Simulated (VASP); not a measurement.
Fe2Pt3: single point with PBE

Crystal: Fe2Pt3.

```xyz
5
Lattice="2.1570 1.2453 4.4030 -2.1570 1.2453 4.4030 0.0000 -2.4907 4.4030" Properties=species:S:1:pos:R:3 pbc="T T T"
Fe    0.0000    0.0000    2.6418
Fe    0.0000    0.0000   10.5671
Pt    0.0000    0.0000    0.0000
Pt    0.0000    0.0000    5.2836
Pt    0.0000    0.0000    7.9253
```

- Program: VASP 6.6.1
- Task: single point
- Functional: PBE
- Potentials or basis: VASP PAW PBE potentials, release 64 (Fe, Pt)
- Cutoff: 520 eV
- k mesh: 6 × 6 × 6
- Occupations: gaussian, width 0.1 eV
- Spin: collinear spin, ferromagnetic start
- Starting moments: [4.0, 4.0, 0.0, 0.0, 0.0] μB
- Dipole correction: no
- Further INCAR settings: ALGO = Normal; EDIFF = 1e-06; NBANDS = 35

- Pressure: 7.7 GPa
- Largest force: 0.075 eV/Å
- Net moment: 6.75 μB per cell
- Site moments: Fe +2.99; Pt +0.15, +0.28 (each value once) μB
- Valence electrons inside the program's atomic spheres: Fe 6.93; Pt 9.46, 9.41 (each value once)

Forces on the atoms (eV/Å):
```
Fe   0.000  0.000  0.012
Fe   0.000  0.000 -0.012
Pt   0.000  0.000  0.000
Pt   0.000  0.000  0.075
Pt   0.000  0.000 -0.075
```

Stress tensor (GPa, compression positive):
```
8.16 0.00 0.00
0.00 8.16 0.00
0.00 0.00 6.68
```

Levels at points of the mesh, in eV from the Fermi level:
Spin up:
```tsv
k point	band 24	band 25	band 26	band 27	band 28	band 29
(0.00, 0.00, 0.00)	-0.97	-0.47	-0.47	3.69	3.90	6.74
(0.50, 0.00, 0.00)	-0.87	-0.74	-0.35	-0.12	0.21	4.74
(0.50, 0.50, 0.00)	-0.96	-0.67	-0.12	0.24	0.49	1.10
(0.50, 0.50, 0.50)	-1.04	-0.35	-0.31	-0.31	6.24	6.25
```
Spin down:
| k point | band 18 | band 19 | band 20 | band 21 | band 22 | band 23 |
| --- | --- | --- | --- | --- | --- | --- |
| (0.00, 0.00, 0.00) | -0.76 | 0.17 | 0.17 | 0.55 | 0.55 | 1.00 |
| (0.50, 0.00, 0.00) | -0.62 | -0.21 | 0.02 | 0.14 | 0.23 | 0.31 |
| (0.50, 0.50, 0.00) | -0.48 | -0.12 | 0.02 | 0.57 | 0.76 | 0.98 |
| (0.50, 0.50, 0.50) | -0.21 | -0.21 | 0.56 | 1.00 | 1.00 | 1.25 |

Wall time 3 min on 1 thread of Intel(R) Xeon(R) Platinum 8488C (Sapphire Rapids), on a shared host, peak memory 0.35 GiB.

Caveat: the cell stands under pressure; spin-orbit coupling is left out, which moves the levels of the heavy elements.
